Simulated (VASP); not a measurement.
# BaTiO3 (Pm-3m) in VASP: single point with PBE

Aim: the single point of BaTiO3 with PBE.

Program: VASP 6.6.1. These are calculated values, not measurements. Logs are shortened: lines on timing, memory, paths and dates and some standing lists are left out, and cuts for length are marked.

## 1. The cell of the first run

The structure is cubic, space group Pm-3m (No. 221). The conventional cell has a = 4.003 Å, b = 4.003 Å, c = 4.003 Å, α = 90.00°, β = 90.00°, γ = 90.00°. Ba (site symmetry m-3m) has 12 O at 2.83 Å and 8 Ti at 3.47 Å within 3.7 Å. O (site symmetry 4/mmm) has 2 Ti at 2.00 Å within 2.7 Å. O (site symmetry 4/mmm) has 2 Ti at 2.00 Å within 2.7 Å. Within 2.7 Å of Ti (site symmetry m-3m) lie 6 O at 2.00 Å.

## 2. Single point, PBE

The input, POSCAR:

```
BaTiO3
1.0
   -4.0028893200      0.0000000000     -4.0028893200
    0.0000000000     -4.0028893200      0.0000000000
   -4.0028893200      0.0000000000      4.0028893200
Ba O Ti
2 6 2
Direct
    0.0000000000      0.0000000000      0.0000000000
    0.5000000000      0.0000000000      0.5000000000
    0.7500000000      0.5000000000      0.7500000000
    0.2500000000      0.5000000000      0.2500000000
    0.7500000000      0.5000000000      0.2500000000
    0.2500000000      0.5000000000      0.7500000000
    0.0000000000      0.0000000000      0.5000000000
    0.5000000000      0.0000000000      0.0000000000
    0.0000000000      0.5000000000      0.5000000000
    0.5000000000      0.5000000000      0.0000000000
```

The input, INCAR.step1:

```
SYSTEM = BaTiO3
  PREC = Accurate
  ENCUT = 520
  EDIFF = 1E-6
  ISMEAR = 0
  SIGMA = 0.2695
  LREAL = .FALSE.
  LASPH = .TRUE.
  NELM = 60
  ALGO = Normal
  ISIF = 2
  LWAVE = .FALSE.
  LCHARG = .TRUE.
  LMAXMIX = 4
  GGA = PE
  NBANDS = 51
```

The input, KPOINTS.step1:

```
Automatic mesh
0
G
  5 6 5
  0 0 0
```

The input, INCAR.step2:

```
SYSTEM = BaTiO3
  PREC = Accurate
  ENCUT = 520
  EDIFF = 1E-6
  ISMEAR = -5
  SIGMA = 0.2695
  LREAL = .FALSE.
  LASPH = .TRUE.
  NELM = 60
  ALGO = Normal
  ISIF = 2
  LWAVE = .FALSE.
  LCHARG = .FALSE.
  LMAXMIX = 4
  GGA = PE
  LORBIT = 11
  NBANDS = 51
  NEDOS = 1001
  ICHARG = 11
```

The input, KPOINTS.step2:

```
Automatic mesh
0
G
  8 9 8
  0 0 0
```

Potentials or basis: VASP PAW PBE potentials, release 64 (Ba_sv, O, Ti_sv).

Started as:

```
> cat potpaw_PBE.64/Ba_sv/POTCAR potpaw_PBE.64/O/POTCAR potpaw_PBE.64/Ti_sv/POTCAR > POTCAR
> cp INCAR.step1 INCAR
> cp KPOINTS.step1 KPOINTS
> mpirun -np 1 vasp_std > vasp.out
> cp INCAR.step2 INCAR
> cp KPOINTS.step2 KPOINTS
> mpirun -np 1 vasp_std > vasp.out
```

OUTCAR:

```text
SYSTEM = BaTiO3
   PREC = Accurate
   ENCUT = 520
   EDIFF = 1E-6
   ISMEAR = -5
   LREAL = .FALSE.
   LASPH = .TRUE.
   NELM = 60
   ISIF = 2
   GGA = PE
   LORBIT = 11
   ICHARG = 11

 ion  position               nearest neighbor table
   1  0.000  0.000  0.000-   3 2.83   4 2.83   5 2.83   6 2.83   7 2.83   8 2.83   7 2.83   3 2.83
                             4 2.83   5 2.83   6 2.83   8 2.83   9 3.47  10 3.47   9 3.47  10 3.47
   2  0.500  0.000  0.500-   3 2.83   4 2.83   5 2.83   6 2.83   7 2.83   8 2.83   8 2.83   3 2.83
                             4 2.83   5 2.83   6 2.83   7 2.83  10 3.47  10 3.47   9 3.47  10 3.47
   3  0.750  0.500  0.750-   9 2.00  10 2.00   1 2.83   2 2.83   1 2.83   2 2.83
   4  0.250  0.500  0.250-   9 2.00  10 2.00   1 2.83   2 2.83   1 2.83   2 2.83
   5  0.750  0.500  0.250-   9 2.00  10 2.00   1 2.83   2 2.83   1 2.83   2 2.83
   6  0.250  0.500  0.750-   9 2.00  10 2.00   1 2.83   2 2.83   1 2.83   2 2.83
   7  0.000  0.000  0.500-   9 2.00   9 2.00   1 2.83   1 2.83   2 2.83   2 2.83
   8  0.500  0.000  0.000-  10 2.00  10 2.00   1 2.83   2 2.83   2 2.83   1 2.83
   9  0.000  0.500  0.500-   3 2.00   4 2.00   5 2.00   6 2.00   7 2.00   7 2.00   1 3.47   1 3.47
                             1 3.47   2 3.47   2 3.47   1 3.47   2 3.47   2 3.47
  10  0.500  0.500  0.000-   3 2.00   4 2.00   5 2.00   6 2.00   8 2.00   8 2.00   1 3.47   2 3.47
                             1 3.47   2 3.47   2 3.47   2 3.47   1 3.47   1 3.47

  LATTYP: Found a simple tetragonal cell.
 ALAT       =     5.6609403650
 C/A-ratio  =     0.7071067812

  Lattice vectors:

 A1 = (   4.0028893200,   0.0000000000,   4.0028893200)
 A2 = (  -4.0028893200,   0.0000000000,   4.0028893200)
 A3 = (   0.0000000000,  -4.0028893200,   0.0000000000)

Analysis of symmetry for initial positions (statically):
=====================================================================
 Subroutine PRICEL returns following result:

  LATTYP: Found a simple cubic cell.
 ALAT       =     4.0028893200

  Lattice vectors:

 A1 = (   0.0000000000,   0.0000000000,  -4.0028893200)
 A2 = (   0.0000000000,  -4.0028893200,   0.0000000000)
 A3 = (  -4.0028893200,   0.0000000000,   0.0000000000)

   2 primitive cells build up your supercell.

 Routine SETGRP: Setting up the symmetry group for a
 simple tetragonal supercell.

 Subroutine GETGRP returns: Found 16 space group operations
 (whereof 16 operations were pure point group operations)
 out of a pool of 16 trial point group operations.

The static configuration has the point symmetry D_4h.

[... 146 lines left out ...]
   EFERMI_NEDOS =   21; number of points for ismear=-14 and -15
   IALGO  =     38    algorithm
   IMIX   =      4    mixing-type and parameters
     AMIX     =   0.40;   BMIX     =  1.00
     AMIX_MAG =   1.60;   BMIX_MAG =  1.00
  volume/ion in A,a.u.               =      12.83        86.57
  Fermi-wavevector in a.u.,A,eV,Ry     =   1.398689  2.643139 26.617509  1.956332
  Thomas-Fermi vector in A             =   2.521823
   LORBIT       =     11    0 simple, 1 ext, 2 COOP (PROOUT), +10 PAW based schemes
   GGA     = PE    functional components
   LHFCALC =     F    Hartree Fock is set to
   AEXX    =    0.0000 exact exchange contribution
   IVDW    =     0    specifies the selected vdW correction
   LEPSILON=     F    determine dielectric tensor
   LRPA    =     F    only Hartree local field effects (RPA)
 non-spin polarized calculation
 Fermi weights with tetrahedron method with Bloechl corrections
  energy-cutoff  :      520.00
  volume of cell :      128.28
 maximum number of plane-waves:      3500

 number of electron      79.9999954 magnetization

 Free energy of the ion-electron system (eV)
  ---------------------------------------------------
  ext. energy  EPLUGINS =         0.00000000
  ---------------------------------------------------
  free energy    TOTEN  =       -79.93470969 eV

  energy without entropy =      -79.93470969  energy(sigma->0) =      -79.93470969

 E-fermi :   3.8308     XC(G=0): -11.2587

 val. band max:        3.8291484985   @ k =   0.0000   0.4444   0.0000
 cond. band min:       5.5758964377   @ k =   0.0000   0.0000   0.0000
 fundamental gap:      1.7467479392
 Fermi energy:         3.8307668508

 k-point     1 :       0.0000    0.0000    0.0000
  band No.  band energies     occupation
      1     -52.8077      2.00000
      2     -52.8057      2.00000
      3     -29.0673      2.00000
      4     -29.0673      2.00000
      5     -29.0185      2.00000
      6     -29.0185      2.00000
[... 1285 lines left out ...]
     50      10.9297      0.00000
     51      11.6192      0.00000

 [... further k-points ...]
[... 5 lines left out ...]
  --------------------------------------------------------------------------------------
  -------------------------------------------------------------------------------------
  Total        3.0709021      3.0708968      3.0709021      0.0000000     -0.0000000      0.0000000
  in kB       38.3553383     38.3552710     38.3553383      0.0000000     -0.0000000      0.0000000
  external PRESSURE =      38.3553158 kB  Pullay stress =       0.0000000 kB

 VOLUME and BASIS-vectors are now :
 -----------------------------------------------------------------------------
  energy-cutoff  :      520.00
  volume of cell :      128.28
      direct lattice vectors                 reciprocal lattice vectors
    -4.002889320  0.000000000 -4.002889320    -0.124909774  0.000000000 -0.124909774
     0.000000000 -4.002889320  0.000000000     0.000000000 -0.249819548  0.000000000
    -4.002889320  0.000000000  4.002889320    -0.124909774  0.000000000  0.124909774

 POSITION                                       TOTAL-FORCE (eV/Angst)
 -----------------------------------------------------------------------------------
      0.00000      0.00000      0.00000         0.000000      0.000000     -0.000000
     -4.00289      0.00000      0.00000         0.000000      0.000000     -0.000000
     -6.00433     -2.00144      0.00000         0.000000     -0.000000     -0.000000
     -2.00144     -2.00144      0.00000        -0.000000     -0.000000      0.000000
     -4.00289     -2.00144     -2.00144        -0.000000     -0.000000      0.000000
     -4.00289     -2.00144      2.00144         0.000000     -0.000000     -0.000000
     -2.00144      0.00000      2.00144         0.000000      0.000000     -0.000000
     -2.00144      0.00000     -2.00144        -0.000000      0.000000     -0.000000
     -2.00144     -2.00144      2.00144         0.000000      0.000000      0.000000
     -2.00144     -2.00144     -2.00144         0.000000      0.000000      0.000000
 -----------------------------------------------------------------------------------
    total drift:                                0.000000     -0.000000     -0.000000

  FREE ENERGIE OF THE ION-ELECTRON SYSTEM (eV)
  ---------------------------------------------------
  free  energy   TOTEN  =       -79.9347096919 eV

  energy  without entropy=      -79.9347096919  energy(sigma->0) =      -79.93470969

 total charge

# of ion       s       p       d       tot
------------------------------------------
    1        2.008   5.653   0.330   7.991
    2        2.008   5.653   0.330   7.991
    3        1.564   3.468   0.000   5.032
    4        1.564   3.468   0.000   5.032
    5        1.564   3.468   0.000   5.032
    6        1.564   3.468   0.000   5.032
    7        1.564   3.468   0.000   5.032
    8        1.564   3.468   0.000   5.032
    9        2.210   6.269   1.697  10.176
   10        2.210   6.269   1.697  10.176
--------------------------------------------------
tot         17.819  44.649   4.056  66.524
```

OSZICAR.step1:

```text
N       E                     dE             d eps       ncg     rms          rms(c)
DAV:   1     0.101114999334E+04    0.10111E+04   -0.39931E+04  2448   0.171E+03
DAV:   2     0.467927011163E+02   -0.96436E+03   -0.90974E+03  2738   0.487E+02
DAV:   3    -0.927286079749E+02   -0.13952E+03   -0.13628E+03  3257   0.182E+02
DAV:   4    -0.101542590443E+03   -0.88140E+01   -0.87962E+01  3720   0.425E+01
DAV:   5    -0.101951919711E+03   -0.40933E+00   -0.40913E+00  3480   0.754E+00    0.331E+01
DAV:   6    -0.798297446533E+02    0.22122E+02   -0.11728E+02  3597   0.727E+01    0.139E+01
DAV:   7    -0.802675213136E+02   -0.43778E+00   -0.21263E+01  3312   0.255E+01    0.921E+00
DAV:   8    -0.798969937525E+02    0.37053E+00   -0.18409E+00  3410   0.992E+00    0.393E+00
DAV:   9    -0.799378177215E+02   -0.40824E-01   -0.49155E-01  3076   0.323E+00    0.136E+00
DAV:  10    -0.799427154282E+02   -0.48977E-02   -0.13396E-01  3247   0.192E+00    0.835E-01
DAV:  11    -0.799347634339E+02    0.79520E-02   -0.22546E-02  3515   0.137E+00    0.206E-01
DAV:  12    -0.799342632602E+02    0.50017E-03   -0.43344E-03  3362   0.613E-01    0.125E-01
DAV:  13    -0.799341601156E+02    0.10314E-03   -0.23376E-04  3019   0.107E-01    0.557E-02
DAV:  14    -0.799341284837E+02    0.31632E-04   -0.10233E-04  3630   0.557E-02    0.165E-02
DAV:  15    -0.799341352802E+02   -0.67965E-05   -0.12556E-05  3005   0.274E-02    0.234E-02
DAV:  16    -0.799341297832E+02    0.54970E-05   -0.44824E-06  2651   0.235E-02    0.744E-03
DAV:  17    -0.799341294915E+02    0.29174E-06   -0.64018E-07  1726   0.471E-03
   1 F= -.79934129E+02 E0= -.79934129E+02  d E =-.377259E-06
```

Run time: 13 min. Hardware: 1 thread of AMD EPYC 7R43 (Zen 3), shared host; peak memory 0.45 GiB.

Results:

| Quantity | Value |
| --- | --- |
| Valence electrons inside the program's atomic spheres | Ba 7.99; O 5.03; Ti 10.18 |

Levels at points of the mesh, in eV from the valence-band top:
```tsv
k point	band 38	band 39	band 40	band 41	band 42	band 43
(0.00, 0.00, 0.00)	-0.14	-0.14	-0.09	1.75	1.75	1.75
(0.50, 0.00, 0.00)	-0.95	-0.49	-0.49	2.67	2.67	2.80
(0.50, 0.00, 0.50)	-0.71	-0.71	-0.71	1.91	1.91	3.49
```

Caveat: so wide a smearing shifts energies and pressures; spin-orbit coupling is left out, which moves the levels of the heavy elements.
